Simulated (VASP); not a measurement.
NaCl:

```
Na Cl
1.0
     4.33358    0.00000    0.00000
    -2.16679    3.75299    0.00000
     0.00000    0.00000    6.95393
Na Cl
2 2
Direct
  0.33333 0.66667 0.99684
  0.66667 0.33333 0.49684
  0.33333 0.66667 0.37816
  0.66667 0.33333 0.87816
```

The cell was built from a structure type or drawn by symmetry, and may not be a known phase.

* Program: VASP 6.6.1
* Task: relaxation of cell and atoms
* Functional: PBE
* Potentials or basis: VASP PAW PBE potentials, release 64 (Na_pv, Cl)
* Cutoff: 600 eV
* k mesh: 6 × 6 × 4
* Occupations: gaussian, width 0.02 eV
* Spin: no spin polarisation

At the start: pressure 1.6 GPa; volume 28.27 Å³/atom.

Question: How do energy, volume and symmetry change on relaxing?

Answer: Over 29 steps the energy falls by 39.7 meV/atom and the volume is 27.96 Å³/atom (-1.1 %); space group P6_3mc (No. 186, to 0.1 Å) before, P6_3/mmc (No. 194, to 0.1 Å).

Step by step:
| step | energy change (eV) | largest force (eV/Å) | pressure (GPa) | volume (Å³) |
| --- | --- | --- | --- | --- |
| 1 | 0.0000 | 0.0004 | 1.60 | 113.10 |
| 2 | -0.0330 | 0.0135 | 0.71 | 117.77 |
| 3 | -0.0424 | 0.0206 | 0.07 | 121.95 |
| 4 | -0.0424 | 0.0212 | -0.06 | 122.45 |
| 5 | -0.0424 | 0.0210 | 0.00 | 122.24 |
| 6 | -0.0426 | 0.0216 | -0.01 | 122.23 |
| 7 | -0.0431 | 0.0214 | 0.00 | 122.19 |
| 8 | -0.0440 | 0.0235 | -0.01 | 122.11 |
| 9 | -0.0453 | 0.0288 | -0.02 | 121.93 |
| 10 | -0.0465 | 0.0419 | -0.04 | 121.52 |
| 11 | -0.0469 | 0.0348 | 0.00 | 121.43 |
| 12 | -0.0478 | 0.0206 | -0.01 | 121.17 |
| 13 | -0.0487 | 0.0064 | 0.01 | 120.65 |
| 14 | -0.0488 | 0.0107 | -0.01 | 120.53 |
| 15 | -0.0487 | 0.0219 | 0.00 | 120.29 |
| 16 | -0.0490 | 0.0250 | 0.04 | 120.16 |
| 17 | -0.0500 | 0.0245 | 0.02 | 119.74 |
| 18 | -0.0535 | 0.0214 | 0.01 | 118.89 |
| 19 | -0.0685 | 0.0033 | -0.03 | 117.11 |
| 20 | -0.1334 | 0.0638 | -0.08 | 113.18 |
| 21 | 0.7094 | 2.2964 | 5.78 | 103.81 |
| 22 | -0.1258 | 0.1185 | 0.03 | 112.85 |
| 23 | -0.1322 | 0.0954 | 0.82 | 108.57 |
| 24 | -0.1459 | 0.1130 | 0.19 | 111.35 |
| 25 | -0.1535 | 0.0541 | 0.38 | 109.98 |
| 26 | -0.1536 | 0.0691 | 0.34 | 110.22 |
| 27 | -0.1537 | 0.0123 | -0.50 | 114.94 |
| 28 | -0.1578 | 0.0366 | -0.10 | 112.54 |
| 29 | -0.1589 | 0.0095 | 0.02 | 111.85 |

Final structure:
```
Na Cl
1.0
     4.77293    0.00000    0.00000
    -2.38647    4.13348    0.00000
     0.00000    0.00000    5.66926
Na Cl
2 2
Direct
  0.33333 0.66667 0.93829
  0.66667 0.33333 0.43829
  0.33333 0.66667 0.43671
  0.66667 0.33333 0.93671
```

Caveat: a cell axis changed by over 15 % at a fixed basis, so the end point is rough.

The PBE cell relaxation behind this (4 atoms in its input) took 7 min (wall time) on one MPI rank of Intel Xeon 6975P-C (Granite Rapids). Launch command: `mpirun -np 1 vasp_std > vasp.out`. The host was shared with other jobs.
